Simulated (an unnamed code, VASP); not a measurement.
# FePt: VASP beside the unnamed code

INCAR

```
SYSTEM = FePt
PREC = Accurate
ENCUT = 690
EDIFF = 1E-6
ISMEAR = -1
SIGMA = 0.05
LREAL = .FALSE.
LASPH = .TRUE.
NELM = 200
ALGO = Normal
ISIF = 2
LWAVE = .FALSE.
LCHARG = .FALSE.
MAGMOM = 0 0 0 2.121 2.121 0
LORBIT = 11
LSORBIT = .TRUE.
GGA_COMPAT = .FALSE.
LORBMOM = .TRUE.
LMAXMIX = 4
NBANDS = 46
```

Contents of KPOINTS:

```
Automatic mesh
0
G
  7 7 5
  0 0 0
```

Contents of POSCAR:

```
FePt
1.0
    2.7235000000      0.0000000000      0.0000000000
    0.0000000000      2.7235000000      0.0000000000
    0.0000000000      0.0000000000      3.7200000000
Pt Fe
1 1
Direct
    0.5000000000      0.5000000000      0.5000000000
    0.0000000000      0.0000000000      0.0000000000
```

File input.yaml:

```yaml
crystal:
  lattice:
    - [2.7235, 0.0, 0.0]
    - [0.0, 2.7235, 0.0]
    - [0.0, 0.0, 3.72]
  atoms:
    - { symbol: Pt, position: [0.5, 0.5, 0.5] }
    - { symbol: Fe, position: [0.0, 0.0, 0.0], spin: 3.0, spin_axis: [2.121, 2.121, 0.0] }
hamiltonian:
  xc: lda
  pseudopotentials: { kind: paw_fr }
magnetization:
  noncollinear: true
  spin_orbit: true
kpoints:
  mp_grid: { grid: [7, 7, 5] }
  band_path:
    path:
      - [[0.0, 0.0, 0.0], [0.0, 0.5, 0.0], [0.5, 0.5, 0.0], [0.0, 0.0, 0.0], [0.0, 0.0, 0.5], [0.0, 0.5, 0.5], [0.5, 0.5, 0.5], [0.0, 0.0, 0.5]]
      - [[0.0, 0.5, 0.0], [0.0, 0.5, 0.5]]
      - [[0.5, 0.5, 0.0], [0.5, 0.5, 0.5]]
    npoints: 14
scf:
  occupations: { method: fermi_dirac, width: 0.05 }
  n_extra_bands: 6
output:
  forces: true
  stress: true
  eigenvalues: true
  fatbands: true
```

Alike in both runs: functional LDA; k mesh 7 × 7 × 5; occupations fermi-dirac, width 0.05 eV; non-collinear spin, spin-orbit coupling.

|  | VASP | unnamed code |
| --- | --- | --- |
| version | VASP 6.6.1 | unnamed code |
| potentials or method | VASP PAW LDA potentials, release 64 (Pt_sv_GW, Fe_sv) | unnamed-code PAW |
| plane-wave cutoff (eV) | 690 | 420 |
| valence electrons in the cell | 34 | 34 |
| task | single point | band structure |

```csv
,VASP,unnamed code,unnamed code less VASP
pressure (GPa),-13.2,-13.2,-0.05
"traceless stress, the component that is largest in VASP (GPa)",1.78,1.70,-0.087
net moment per atom (μB),1.55,1.58,+0.027
```

LDA's correlation is that of Perdew and Zunger in VASP and of Perdew and Wang (1992) in the unnamed code.

Run times:

|  | VASP | unnamed code |
| --- | --- | --- |
| wall time | not given | 37 s |
| run on | 1 core | 2 threads |
| processor | Intel Xeon Platinum 8259CL (Skylake/Cascade Lake) | Intel Xeon at 2.5 GHz (Skylake/Cascade Lake) |
| launch command | `mpirun -np 1 vasp_ncl > vasp.out` | `dft run input.yaml --threads 2 --pin off --max-ram 5632MiB --backend cpu --events-out ev --progress --plain --runs-dir out` |

Each time is that of a single run on a host shared with other jobs, which can slow it. A run may also have computed things that aren't shown. The unnamed code was a development build. These times show the scale of the cost.
